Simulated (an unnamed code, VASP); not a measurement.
# Two plane-wave programs on Hf

Contents of POSCAR:

```
Hf
1.0
    0.0000000000      2.2200000000      2.1867000000
    2.2200000000      0.0000000000      2.1867000000
    2.2200000000      2.2200000000      0.0000000000
Hf
1
Direct
    0.0000000000      0.0000000000      0.0000000000
```

File INCAR.step1:

```
ALGO = Normal
EDIFF = 1E-4
ENCUT = 520
GGA = PE
ISMEAR = 0
LASPH = T
LCHARG = F
LREAL = F
LWAVE = T
NBANDS = 11
NELM = 80
PREC = Accurate
SIGMA = 0.15
```

Contents of INCAR.step2:

```
ALGO = Normal
EDIFF = 1E-6
ENCUT = 520
ISIF = 2
ISMEAR = 0
ISTART = 1
LASPH = T
LCHARG = T
LELF = T
LMIXTAU = T
LREAL = F
LVHAR = T
LWAVE = F
METAGGA = R2SCAN
NBANDS = 11
NELM = 80
PREC = Accurate
SIGMA = 0.15
```

File KPOINTS:

```
k-points
0
Gamma
  18 18 18
```

Input for the unnamed code:

```yaml
crystal:
  lattice:
    - [0.0, 2.22, 2.1867]
    - [2.22, 0.0, 2.1867]
    - [2.22, 2.22, 0.0]
  atoms:
    - { symbol: Hf, position: [0.0, 0.0, 0.0] }
basis:
  ecutwfc: 500
kpoints:
  mp_grid: { grid: [18, 18, 18] }
hamiltonian:
  xc: r2scan
scf:
  occupations: { method: gaussian, width: 0.15 }
output:
  forces: true
  stress: true
  eigenvalues: true
```

Change from the starting cell: strain -0.0150 x Voigt [0, 0, 1, 0, 0, 0], atoms carried along.

Alike in both runs: task single point; functional r2SCAN; k mesh 18 × 18 × 18; occupations gaussian, width 0.15 eV; no spin polarisation.

|  | VASP | unnamed code |
| --- | --- | --- |
| version | VASP 6.6.1 | unnamed code |
| potentials or method | VASP PAW PBE potentials, release 64 (Hf_pv) | scalar-relativistic, plane waves, PAW |
| plane-wave cutoff (eV) | 520 | 500 |
| valence electrons in the cell | 10 | 26 |

```tsv
	VASP	unnamed code	unnamed code less VASP
gap on the k mesh at the Fermi level (eV)	none	none	-
pressure (GPa)	3.9	4.4	+0.49
traceless stress, the component that is largest in VASP (GPa)	0.59	0.58	-0.005
```

VASP's potentials were made for PBE, not for r2SCAN. A gap of «none» marks a metal or a gap that the smearing closes. VASP's potentials hold 10 valence electrons a cell and the unnamed code's 26, so a difference there can come from the potentials and not from the codes.

Spin-orbit coupling is off throughout.

Time and hardware:

|  | unnamed code | VASP |
| --- | --- | --- |
| wall time | 19 s | not given |
| run on | 1 thread | 1 core |
| processor | Arm Neoverse V1 | AMD EPYC 7R13 (Zen 3) |
| launch command | `dft run input.yaml --threads 1 --pin off --max-ram 2560MiB --backend cpu --events-out ev --progress --plain --runs-dir out` | `mpirun -np 1 vasp_std > vasp.out` |

Each run was timed once on a shared host, so it is rough. A time includes anything else that the run computed. The unnamed code was a development build.
